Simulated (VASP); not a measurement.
Wanted: the native input for a VASP 6.6.1 run.

```yaml
Task: single point
Functional: PBE
Potentials_or_basis: VASP PAW PBE potentials, release 64 (In_d, Sb)
Cutoff: 500 eV
k_mesh: 4 × 4 × 4
Occupations: methfessel-paxton, width 0.04 eV
Spin: no spin polarisation
Dipole_correction: no
Further_INCAR_settings: ALGO = Normal; EDIFF = 1e-06; NBANDS = 16
```

The structure of InSb lies in POSCAR:

```
InSb
1.0
    0.0000000000      3.3166107078      3.3166107078
    3.3166107078      0.0000000000      3.3166107078
    3.3166107078      3.3166107078      0.0000000000
In Sb
1 1
Direct
    0.0000000000      0.0000000000      0.0000000000
    0.2500000000      0.2500000000      0.2500000000
```

The input as run:

INCAR

```
SYSTEM = InSb
  PREC = Accurate
  ENCUT = 500
  EDIFF = 1E-6
  ISMEAR = 1
  SIGMA = 0.04
  LREAL = .FALSE.
  LASPH = .TRUE.
  NELM = 120
  ALGO = Normal
  ISIF = 2
  LWAVE = .FALSE.
  LCHARG = .TRUE.
  GGA = PE
  LELF = .TRUE.
  LVHAR = .TRUE.
  NBANDS = 16
  GGA_COMPAT = .FALSE.
```

KPOINTS

```
Automatic mesh
0
G
  4 4 4
  0 0 0
```

Potentials or basis: VASP PAW PBE potentials, release 64 (In_d, Sb).

The run is started by

```bash
$ cat potpaw_PBE.64/In_d/POTCAR potpaw_PBE.64/Sb/POTCAR > POTCAR
$ mpirun -np 1 vasp_std > vasp.out
```

It gave:

```json
{"Pressure": "0.4 GPa", "Band gap on the k mesh": "zero (filled and empty bands touch)"}
```

Caveat: the k points lie up to 0.41 Å⁻¹ apart; semilocal functionals underestimate gaps, and a narrow one can read as zero; spin-orbit coupling is left out, which moves the levels of the heavy elements.

Wall time 25 s on 1 thread of Intel Xeon 8259CL, with other jobs on the host, peak memory 0.2 GiB.
